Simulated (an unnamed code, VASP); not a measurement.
## Two plane-wave programs on MgO

The input INCAR:

```
ALGO = Normal ; EDIFF = 1E-7
EDIFFG = -0.002 ; ENCUT = 600
GGA = RP ; GGA_COMPAT = False
IBRION = 2 ; ISIF = 3
ISMEAR = 0 ; LASPH = True
LCHARG = False ; LREAL = False
LWAVE = False ; NELM = 120
NELMIN = 4 ; NSW = 100
PREC = Accurate ; SIGMA = 0.02
```

KPOINTS

```
k-points
0
Gamma
  8 8 8
```

File POSCAR:

```
MgO
1.0
    0.0000000000      2.1245000000      2.1245000000
    2.1245000000      0.0000000000      2.1245000000
    2.1245000000      2.1245000000      0.0000000000
Mg O
1 1
Direct
    0.0000000000      0.0000000000      0.0000000000
    0.5000000000      0.5000000000      0.5000000000
```

Input for the unnamed code:

```yaml
crystal:
  lattice:
    - [0.0, 2.1245, 2.1245]
    - [2.1245, 0.0, 2.1245]
    - [2.1245, 2.1245, 0.0]
  atoms:
    - { symbol: Mg, position: [0.0, 0.0, 0.0] }
    - { symbol: O, position: [0.5, 0.5, 0.5] }
basis:
  ecutwfc: 420
kpoints:
  mp_grid: { grid: [8, 8, 8] }
hamiltonian:
  xc: rpbe
  pseudopotentials: { kind: paw, paw: { folder: soft_1 } }
scf:
  occupations: { method: gaussian, width: 0.02 }
output:
  forces: true
  stress: true
  eigenvalues: true
relax:
  adjacent_minimum: "off"
  f_tol: 0.002
  max_steps: 80
  cell: { stress_tol: 0.02 }
```

Alike in both runs: task relaxation of cell and atoms; functional RPBE; k mesh 8 × 8 × 8; occupations gaussian, width 0.02 eV; no spin polarisation.

```csv
,VASP,unnamed code
version,VASP 6.6.1,unnamed code
potentials or method,"VASP PAW PBE potentials, release 64 (Mg, O)","scalar-relativistic, plane waves, PAW"
plane-wave cutoff (eV),600,420
valence electrons in the cell,8,16
```

```tsv
	VASP	unnamed code	unnamed code less VASP
gap on the k mesh at the Fermi level, each at its own relaxed structure (eV)	4.33	4.29	-0.042
relaxed volume (Å³/atom)	9.85	9.93	+0.079
relaxed length of the cell vector where the two differ most in proportion (Å)	3.032	3.040	+0.0081
```

VASP's potentials were made for PBE, not for RPBE. VASP's potentials hold 8 valence electrons a cell and the unnamed code's 16, so a difference there can come from the potentials and not from the codes.

How long it took:

- unnamed code: 2.6 s of wall time on 3 threads of an Intel Xeon at 2.3 GHz, started by `dft run input.yaml --threads 3 --pin off --max-ram 6144MiB --backend cpu --events-out ev --progress --plain --runs-dir out`.

Each time is that of a single run on a shared host, so it is rough. The unnamed code's time covers its whole relaxation, of 7 steps. The unnamed code was a development build.
